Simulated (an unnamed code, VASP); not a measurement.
One calculation of Al3Si2I, two programs

```
CELL_PARAMETERS angstrom
8.64196 0.00000 0.00000
0.00000 2.16829 3.78822
0.00000 -2.16829 3.78822
ATOMIC_POSITIONS crystal
Al 0.00000 0.20995 0.20995
Al 0.80926 0.87457 0.87457
Al 0.19074 0.87457 0.87457
Si 0.13896 0.54037 0.54037
Si 0.86104 0.54037 0.54037
I 0.50000 0.78615 0.78615
```

Alike in both runs: functional PBE; k mesh 4 × 8 × 8; occupations gaussian, width 0.1 eV; no spin polarisation.

The unnamed code relaxed the structure, and its values are those at the end. VASP's run is a single point on that final structure, the one shown.

|  | VASP | unnamed code |
| --- | --- | --- |
| version | VASP 6.6.1 | unnamed code |
| potentials or method | VASP PAW PBE potentials, release 64 (Al, Si, I) | scalar-relativistic, plane waves, PAW |
| plane-wave cutoff (eV) | 520 | 420 |
| valence electrons in the cell | 24 | 34 |

```tsv
	VASP	unnamed code	unnamed code less VASP
gap on the k mesh at the Fermi level (eV)	none	none	-
pressure (GPa)	0.0	0.0	+0.03
rms of the force components (eV/Å)	0.003	0.004	+0.0012
```

A gap of «none» marks a metal or a gap that the smearing closes. The functional is the same, so the differences come from potentials, cutoffs and numerics. VASP's potentials hold 24 valence electrons a cell and the unnamed code's 34, so a difference there can come from the potentials and not from the codes.

Spin-orbit coupling is off throughout.

Time and hardware:

|  | unnamed code | VASP |
| --- | --- | --- |
| wall time | 122 s | not given |
| run on | 1 thread | 1 core |
| processor | Arm Neoverse V2 | virtual AMD Turin |
| launch command | `dft run input.yaml --threads 1 --pin off --max-ram 2560MiB --backend cpu --events-out ev --progress --plain --runs-dir out` | `mpirun -np 1 vasp_std > vasp.out` |

Each run was timed once on a host shared with other jobs, which can slow it. The unnamed code's time covers its whole relaxation, of 6 steps. The unnamed code was a development build. These times show the scale of the cost.
